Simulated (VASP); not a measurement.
Write the native input for VASP 6.6.1 that does the following.

```
Task                   : single point
Functional             : r2SCAN
Potentials or basis    : VASP PAW PBE potentials, release 64 (Gd, N)
Cutoff                 : 800 eV
k mesh                 : 12 × 12 × 12
Occupations            : gaussian, width 0.05 eV
Spin                   : collinear spin, ferromagnetic start
Starting moments       : [7.0, 0.0] μB
Dipole correction      : no
Further INCAR settings : ALGO = Normal; EDIFF = 1e-06; NBANDS = 22
```

GdN:

```xyz
2
Lattice="3.0358 0.0000 0.0000 0.0000 3.0358 0.0000 0.0000 0.0000 3.0358" Properties=species:S:1:pos:R:3 pbc="T T T"
Gd    0.0000    0.0000    0.0000
N     1.5179    1.5179    1.5179
```

These files were run (other wordings do the same):

POSCAR

```
GdN
1.0
    3.0357813549      0.0000000000      0.0000000000
    0.0000000000      3.0357813549      0.0000000000
    0.0000000000      0.0000000000      3.0357813549
Gd N
1 1
Direct
    0.0000000000      0.0000000000      0.0000000000
    0.5000000000      0.5000000000      0.5000000000
```

INCAR.step1

```
SYSTEM = GdN
ALGO = Normal
EDIFF = 1E-5
ENCUT = 800
GGA = PE
GGA_COMPAT = .FALSE.
ISMEAR = 0
ISPIN = 2
LASPH = .TRUE.
LCHARG = .FALSE.
LMAXMIX = 6
LREAL = .FALSE.
LWAVE = .TRUE.
MAGMOM = 7 0
NBANDS = 22
NELM = 200
PREC = Accurate
SIGMA = 0.05
```

INCAR.step2

```
SYSTEM = GdN
ALGO = Normal
EDIFF = 1E-6
ENCUT = 800
GGA_COMPAT = .FALSE.
ISIF = 2
ISMEAR = 0
ISPIN = 2
ISTART = 1
LASPH = .TRUE.
LCHARG = .FALSE.
LMAXMIX = 6
LMIXTAU = .TRUE.
LORBIT = 11
LREAL = .FALSE.
LWAVE = .FALSE.
MAGMOM = 7 0
METAGGA = R2SCAN
NBANDS = 22
NELM = 200
PREC = Accurate
SIGMA = 0.05
```

KPOINTS

```
k-points
0
G
  12 12 12
  0 0 0
```

Potentials or basis: VASP PAW PBE potentials, release 64 (Gd, N).

The run is started by

```sh
$ cat potpaw_PBE.64/Gd/POTCAR potpaw_PBE.64/N/POTCAR > POTCAR
$ cp INCAR.step1 INCAR
$ mpirun -np 1 vasp_std > vasp.out
$ cp INCAR.step2 INCAR
$ mpirun -np 1 vasp_std > vasp.out
```

Results of the run:

The pressure is -2.3 GPa, the band gap on the k mesh is zero (filled and empty bands overlap) and the net moment is 7.00 μB per cell. The site moments are Gd +6.79; N -0.09 μB and the valence electrons inside the program's atomic spheres are Gd 15.27; N 3.62.

Caveat: the PAW data sets were made with another functional, which shifts forces and pressure a little; spin-orbit coupling is left out, which moves the levels of the heavy elements; a cell with one magnetic atom can't hold antiferromagnetic order, which such compounds often take; semilocal functionals describe open f shells poorly, which spoils levels, moments and volumes.

Wall time 19 min on 1 thread of Oxide Virtual Turin-like Processor, on a shared host, peak memory 0.29 GiB.
